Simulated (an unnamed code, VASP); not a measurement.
# One calculation of MoS2, two programs

```xyz
3
Lattice="1.5765 0.9102 5.9965 -1.5765 0.9102 5.9965 0.0000 -1.8204 5.9965" Properties=species:S:1:pos:R:3 pbc="T T T"
Mo    0.0000    0.1000    0.0003
S     0.0000   -0.1500   13.5562
S     0.0000   -0.1494   10.4290
```

Change from the starting cell: mode 6 (380.0 1/cm) frozen in, largest displacement -0.150 Å.

Alike in both runs: task single point; functional PBE; dispersion D3(BJ); k mesh 12 × 12 × 12; occupations gaussian, width 0.05 eV; no spin polarisation.

|  | VASP | unnamed code |
| --- | --- | --- |
| version | VASP 6.6.1 | unnamed code |
| potentials or method | VASP PAW PBE potentials, release 64 (Mo_sv, S) | scalar-relativistic, plane waves, PAW |
| plane-wave cutoff (eV) | 520 | 420 |
| valence electrons in the cell | 26 | 26 |

```csv
,VASP,unnamed code,unnamed code less VASP
gap on the k mesh at the Fermi level (eV),0.66,0.64,-0.017
least direct gap on the mesh (eV),0.86,0.85,-0.012
pressure (GPa),3.5,3.7,+0.16
"traceless stress, the component that is largest in VASP (GPa)",-6.88,-6.94,-0.057
rms of the force components (eV/Å),1.875,1.878,+0.0033
```

Atom by atom the forces differ by 0.009 eV/Å (rms over components).

How long it took:

|  | VASP | unnamed code |
| --- | --- | --- |
| wall time | not given | 41 s |
| run on | 1 core | 2 threads |
| processor | Intel Xeon Platinum 8488C (Sapphire Rapids) | Intel Xeon at 2.5 GHz (Skylake/Cascade Lake) |
| launch command | `mpirun -np 1 vasp_std > vasp.out` | `dft run input.yaml --threads 2 --pin off --max-ram 5120MiB --backend cpu --events-out ev --progress --plain --runs-dir out` |

Each run was timed once on a host shared with other jobs, which can slow it. A run may also have computed things that aren't shown. The unnamed code was a development build.
